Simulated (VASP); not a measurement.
A run of VASP 6.6.1:

INCAR

```
  ALGO = Normal
  EDIFF = 1E-6
  ENCUT = 520
  GGA = PE
  GGA_COMPAT = False
  ISIF = 2
  ISMEAR = -1
  LASPH = True
  LCHARG = False
  LREAL = Auto
  LWAVE = False
  NBANDS = 121
  NELECT = 194.0
  NELM = 120
  PREC = Accurate
  SIGMA = 0.01
```

KPOINTS

```
k-points
0
Gamma
  1 1 1
```

POSCAR

```
Si11GeO23
1.0
   -2.5104095100      4.3481568300      5.5092742100
    5.0208190300      0.0000000000      5.5092742100
    5.0208190300      8.6963136500      0.0000000000
Si O Ge
11 23 1
Direct
    0.4018668212      0.9412006534      0.0421268197
    0.9415622925      0.4144203134      0.2920556444
   -0.0019540683      0.0021246897      0.2629982873
    0.5086856937      0.5198684831      0.0143822810
    0.0683423879      0.5740828872      0.4595483489
    0.5945265366      0.0905787706      0.2001052917
    0.3782909782      0.9486378914      0.5277862189
    0.9114339274      0.4264584553      0.8043925995
   -0.0168578997      0.0166057793      0.7616538522
    0.1024008120      0.5783810582      0.9552011972
    0.5850917775      0.0161037473      0.7118035803
    0.1113484799      0.4368055754      0.3551067120
    0.5595780064      1.0068933056      0.0826980372
    0.0770480056      0.7969979788      0.3841316358
    0.5766899034      0.3253871780      0.1382532767
    0.1772700044      0.0340801582      0.1184456151
    0.7426191201      0.5421709866      0.3891089647
    0.3976153176      0.3365567068      0.5465393076
    0.8101437427      0.9787281893      0.2300559792
    0.4426447058      0.7047214915      0.0858836778
    0.9341979687      0.1875229267      0.3345957654
    0.4265288348      0.0461739026      0.3544473967
    0.9640263182      0.5273496211      0.1226598330
    0.0774056123      0.4505515903      0.8619997576
    0.5609782044      0.9355866217      0.5934947838
    0.0328463644      0.8118443921      0.8803239125
    0.1663786072      0.0488599078      0.6179614649
    0.6937289088      0.5520155829      0.8689961300
    0.3298845554      0.5124567083      0.9599228539
    0.7979807569      1.0301453475      0.6966785888
    0.3722884590      0.7169548372      0.5634021025
    0.9126724705      0.1986641170      0.8350693473
    0.4251970093      0.0230687524      0.8617493598
    0.9556956205      0.5248179080      0.6250861893
    0.5133913026      0.5171063244      0.4980532298
```

Potentials or basis: VASP PAW PBE potentials, release 64 (Si, O, Ge_d).

Run with:

```sh
$ cat potpaw_PBE.64/Si/POTCAR potpaw_PBE.64/O/POTCAR potpaw_PBE.64/Ge_d/POTCAR > POTCAR
$ mpirun -np 1 vasp_gam > vasp.out
```

Hardware: 1 thread of Intel Xeon 8481C, with other jobs on the host.

Question: Estimate the wall time of this run.

Answer: It took 3.6 min on 1 thread of Intel Xeon 8481C (shared host), peak memory 0.52 GiB. Counts: scf iterations 17, k points 1.
